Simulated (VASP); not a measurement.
# Rb (Cmcm) in VASP: notebook

Rb is run at these levels: r2SCAN; tasks: single point.

Program: VASP 6.6.1. These are calculated values, not measurements. Logs are shortened: lines on timing, memory, paths and dates and some standing lists are left out, and cuts for length are marked.

## 1. The cell of the first run

The structure is orthorhombic, space group Cmcm (No. 63). The conventional cell has a = 4.937 Å, b = 8.646 Å, c = 8.216 Å, α = 90.00°, β = 90.00°, γ = 90.00°.

## 2. Single point, r2SCAN

POSCAR

```
Rb
1.0
    2.4686016166     -4.3228840351      0.0000000000
    2.4686016166      4.3228840351      0.0000000000
    0.0000000000      0.0000000000      8.2164333217
Rb
2
Direct
    0.8397110000      0.1602890000      0.7500000000
    0.1602890000      0.8397110000      0.2500000000
```

INCAR.step1

```
SYSTEM = Rb
  PREC = Accurate
  ENCUT = 520
  ISMEAR = 1
  SIGMA = 0.1
  LREAL = .False.
  LASPH = .True.
  NELM = 100
  NBANDS = 16
  GGA = PE
  ALGO = Normal
  EDIFF = 1E-4
  LWAVE = .True.
  LCHARG = .False.
```

INCAR.step2

```
SYSTEM = Rb
  PREC = Accurate
  ENCUT = 520
  EDIFF = 1E-6
  ISMEAR = 1
  SIGMA = 0.1
  LREAL = .False.
  LASPH = .True.
  NELM = 100
  ALGO = Normal
  ISIF = 2
  LWAVE = .False.
  LCHARG = .False.
  METAGGA = R2SCAN
  LMIXTAU = .True.
  NBANDS = 16
  ISTART = 1
```

KPOINTS

```
regular mesh
0
Gamma
  7 7 4
  0 0 0
```

Potentials or basis: VASP PAW PBE potentials, release 64 (Rb_sv).

Launch:

```sh
> cat potpaw_PBE.64/Rb_sv/POTCAR > POTCAR
> cp INCAR.step1 INCAR
> mpirun -np 1 vasp_std > vasp.out
> cp INCAR.step2 INCAR
> mpirun -np 1 vasp_std > vasp.out
```

OUTCAR:

```text
SYSTEM = Rb
   PREC = Accurate
   ENCUT = 520
   EDIFF = 1E-6
   ISMEAR = 1
   LREAL = .False.
   LASPH = .True.
   NELM = 100
   ISIF = 2
   METAGGA = R2SCAN
   ISTART = 1

 ion  position               nearest neighbor table
   1  0.840  0.160  0.750-   2 4.96   2 4.96   2 5.04   2 5.04   2 5.04   2 5.04
   2  0.160  0.840  0.250-   1 4.96   1 4.96   1 5.04   1 5.04   1 5.04   1 5.04

  LATTYP: Found a base centered orthorhombic cell.
 ALAT       =     4.9372032332
 B/A-ratio  =     1.7511468866
 C/A-ratio  =     1.6641877868

  Lattice vectors:

 A1 = (   2.4686016166,  -4.3228840351,   0.0000000000)
 A2 = (   2.4686016166,   4.3228840351,   0.0000000000)
 A3 = (   0.0000000000,   0.0000000000,   8.2164333217)

Analysis of symmetry for initial positions (statically):
=====================================================================
 Subroutine PRICEL returns:
 Original cell was already a primitive cell.

 Routine SETGRP: Setting up the symmetry group for a
 base centered orthorhombic supercell.

 Subroutine GETGRP returns: Found  8 space group operations
 (whereof  4 operations were pure point group operations)
 out of a pool of  8 trial point group operations.

The static configuration has the point symmetry C_2h.
 The point group associated with its full space group is D_2h.

Analysis of symmetry for dynamics (positions and initial velocities):
=====================================================================
 Subroutine PRICEL returns:
 Original cell was already a primitive cell.

 Routine SETGRP: Setting up the symmetry group for a
 base centered orthorhombic supercell.

 Subroutine GETGRP returns: Found  8 space group operations
 (whereof  4 operations were pure point group operations)
 out of a pool of  8 trial point group operations.

The dynamic configuration has the point symmetry C_2h.
 The point group associated with its full space group is D_2h.

 Subroutine INISYM returns: Found  8 space group operations
 (whereof  4 operations are pure point group operations),
 and found     1 'primitive' translations

----------------------------------------------------------------------------------------

                                     Primitive cell

  volume of cell :     175.3630

  direct lattice vectors                    reciprocal lattice vectors
     2.468601617 -4.322884035  0.000000000     0.202543819 -0.115663524  0.000000000
     2.468601617  4.322884035  0.000000000     0.202543819  0.115663524  0.000000000
     0.000000000  0.000000000  8.216433322     0.000000000  0.000000000  0.121707310

[... 84 lines left out ...]
   LREAL  =      F    real-space projection
   EDIFFG = 0.1E-04   stopping-criterion for IOM
   NSW    =      0    number of steps for IOM
   IBRION =     -1    ionic relax: 0-MD 1-quasi-New 2-CG
   NFREE  =      0    steps in history (QN), initial steepest desc. (CG)
   ISIF   =      2    stress and relaxation
   ISYM   =      2    0-nonsym 1-usesym 2-fastsym
   POTIM  = 0.5000    time-step for ionic-motion
   TEBEG  =    0.0;   TEEND  =   0.0 temperature during run
   PSTRESS=    0.0 pullay stress
   NELECT =      18.0000    total number of electrons
   NUPDOWN=      -1.0000    fix difference up-down
   EMIN   =  10.00;   EMAX   =-10.00  energy-range for DOS
   EFERMI =   0.00;   METHOD = LEGACY
   ISMEAR =     1;   SIGMA  =   0.10  broadening in eV -4-tet -1-fermi 0-gaus
   EFERMI_NEDOS =   21; number of points for ismear=-14 and -15
   IALGO  =     38    algorithm
   IMIX   =      4    mixing-type and parameters
     AMIX     =   0.40;   BMIX     =  1.00
     AMIX_MAG =   1.60;   BMIX_MAG =  1.00
  volume/ion in A,a.u.               =      87.68       591.70
  Fermi-wavevector in a.u.,A,eV,Ry     =   0.766513  1.448500  7.994003  0.587543
  Thomas-Fermi vector in A             =   1.866869
   LORBIT       =      0    0 simple, 1 ext, 2 COOP (PROOUT), +10 PAW based schemes
   METAGGA = R2SCAN    functional components
   LHFCALC =     F    Hartree Fock is set to
   AEXX    =    0.0000 exact exchange contribution
   IVDW    =     0    specifies the selected vdW correction
   LEPSILON=     F    determine dielectric tensor
   LRPA    =     F    only Hartree local field effects (RPA)
 non-spin polarized calculation
 Methfessel and Paxton  Order N= 1 SIGMA  =   0.10
  energy-cutoff  :      520.00
  volume of cell :      175.36
 maximum number of plane-waves:      4746
 NGX is ok and might be reduce to    40

 number of electron      18.0000000 magnetization

 Free energy of the ion-electron system (eV)
  ---------------------------------------------------
  ext. energy  EPLUGINS =         0.00000000
  ---------------------------------------------------
  free energy    TOTEN  =       -27.83068904 eV

  energy without entropy =      -27.83160913  energy(sigma->0) =      -27.83099573

 E-fermi :   0.1239     XC(G=0):  -5.8221

 val. band max:        0.0896881026   @ k =   0.1429   0.1429   0.2500
 cond. band min:       0.2415897697   @ k =  -0.2857   0.2857   0.2500
 fundamental gap:      0.1519016670
 Fermi energy:         0.1238737244

 k-point     1 :       0.0000    0.0000    0.0000
  band No.  band energies     occupation
      1     -29.8985      2.00000
      2     -29.8938      2.00000
      3     -13.4918      2.00000
      4     -13.4005      2.00000
      5     -13.3965      2.00000
      6     -13.3850      2.00000
[... 433 lines left out ...]
      3     -13.4755      2.00000
      4     -13.4648      2.00000
      5     -13.4353      2.00000
      6     -13.4231      2.00000
[... 8 lines left out ...]
     15       3.4948      0.00000
     16       4.6486      0.00000

 [... further k-points ...]

------------------------ aborting loop because EDIFF is reached ----------------------------------------

  FORCE on cell =-STRESS in cart. coord.  units (eV):
  Direction    XX          YY          ZZ          XY          YZ          ZX
  --------------------------------------------------------------------------------------
  -------------------------------------------------------------------------------------
  Total        0.2893649      0.2824527      0.2739678      0.0000000     -0.0000000      0.0000000
  in kB        2.6437386      2.5805862      2.5030657      0.0000000     -0.0000000      0.0000000
  external PRESSURE =       2.5757968 kB  Pullay stress =       0.0000000 kB

 VOLUME and BASIS-vectors are now :
 -----------------------------------------------------------------------------
  energy-cutoff  :      520.00
  volume of cell :      175.36
      direct lattice vectors                 reciprocal lattice vectors
     2.468601617 -4.322884035  0.000000000     0.202543819 -0.115663524  0.000000000
     2.468601617  4.322884035  0.000000000     0.202543819  0.115663524  0.000000000
     0.000000000  0.000000000  8.216433322     0.000000000  0.000000000  0.121707310

 POSITION                                       TOTAL-FORCE (eV/Angst)
 -----------------------------------------------------------------------------------
      2.46860     -2.93706      6.16232         0.000000      0.003411     -0.000000
      2.46860      2.93706      2.05411         0.000000     -0.003411      0.000000
 -----------------------------------------------------------------------------------
    total drift:                                0.000000      0.000000     -0.000000

  FREE ENERGIE OF THE ION-ELECTRON SYSTEM (eV)
  ---------------------------------------------------
  free  energy   TOTEN  =       -27.8306890379 eV

  energy  without entropy=      -27.8316091262  energy(sigma->0) =      -27.83099573
```

OUTCAR.step1:

```text
SYSTEM = Rb
   PREC = Accurate
   ENCUT = 520
   ISMEAR = 1
   LREAL = .False.
   LASPH = .True.
[... 682 lines left out ...]
      2.46860     -2.93706      6.16232         0.000000      0.004485      0.000000
      2.46860      2.93706      2.05411         0.000000     -0.004485     -0.000000
 -----------------------------------------------------------------------------------
    total drift:                                0.000000      0.000000     -0.000000

  FREE ENERGIE OF THE ION-ELECTRON SYSTEM (eV)
  ---------------------------------------------------
  free  energy   TOTEN  =        -1.8771214881 eV

  energy  without entropy=       -1.8784972642  energy(sigma->0) =       -1.87758008
```

It took 11 min on 1 thread of Intel Xeon Platinum 8375C at 2.90GHz (Ice Lake), shared host; peak memory 0.4 GiB.

What came out:

| Item | Value |
| --- | --- |
| Free energy | -27.8307 eV |
| Pressure | 0.3 GPa |
| Largest force | 0.003 eV/Å |
| Band gap on the k mesh | zero (bands 9 and 10 overlap by 2.11 eV) |

Forces on the atoms (eV/Å):
```
Rb   0.000  0.003  0.000
Rb   0.000 -0.003  0.000
```

Levels at points of the mesh, in eV from the Fermi level:
```csv
k point,band 6,band 7,band 8,band 9,band 10,band 11,band 12,band 13
"(0.00, 0.00, 0.00)",-13.51,-13.51,-13.51,-2.11,0.25,0.58,3.87,3.94
"(0.00, 0.00, 0.50)",-13.52,-13.51,-13.51,-1.39,-1.39,2.52,2.52,3.97
```

Caveat: the PAW data sets were made with another functional, which shifts forces and pressure a little.

(Continued in part 2 of 2.)

The gap in the log of VASP goes by the Fermi energy; the results here count the filled bands.